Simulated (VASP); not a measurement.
A run of VASP 6.6.1 is set up as follows.

File POSCAR:

```
Cu2O
1.0
    4.0762370862      0.0000000000      0.0000000000
    0.0000000000      4.0762370862      0.0000000000
    0.0000000000      0.0000000000      4.5425864349
Cu O
4 2
Direct
    0.2500000000      0.2500000000      0.7500000000
    0.7500000000      0.2500000000      0.2500000000
    0.2500000000      0.7500000000      0.2500000000
    0.7500000000      0.7500000000      0.7500000000
    0.5000000000      0.5000000000      0.5000000000
    0.0000000000      0.0000000000      0.0000000000
```

File INCAR.step1:

```
PREC = Accurate
ENCUT = 660
ISMEAR = 0
SIGMA = 0.01
LREAL = F
LASPH = T
NELM = 120
NBANDS = 37
GGA = PE
ALGO = Normal
EDIFF = 1E-5
LWAVE = T
LCHARG = F
GGA_COMPAT = F
```

File INCAR.step2:

```
PREC = Accurate
ENCUT = 660
EDIFF = 1E-6
ISMEAR = 0
SIGMA = 0.01
LREAL = F
LASPH = T
NELM = 120
ALGO = Normal
ISIF = 2
LWAVE = F
LCHARG = F
METAGGA = R2SCAN
LMIXTAU = T
NBANDS = 37
ISTART = 1
GGA_COMPAT = F
```

Contents of KPOINTS:

```
regular mesh
0
Gamma
  6 6 6
```

Potentials or basis: VASP PAW PBE potentials, release 64 (Cu, O).

Command:

```console
$ cat potpaw_PBE.64/Cu/POTCAR potpaw_PBE.64/O/POTCAR > POTCAR
$ cp INCAR.step1 INCAR
$ mpirun -np 1 vasp_std > vasp.out
$ cp INCAR.step2 INCAR
$ mpirun -np 1 vasp_std > vasp.out
```

Estimate the band gap on the k mesh.

0.70 eV.

Predict the pressure.

2.2 GPa.

Stress tensor (GPa, compression positive):
```
2.75 0.00 0.00
0.00 2.75 0.00
0.00 0.00 1.17
```

Caveat: the cell differs from its parent crystal (epitaxial xy strain -4.0%); the PAW data sets were made with another functional, which shifts forces and pressure a little. A k mesh can miss the band edges.

Run time: the r2SCAN single point behind this (6 atoms in its input) took 14 min (wall time) on one MPI rank of Intel Xeon 8259CL. The host was shared with other jobs.
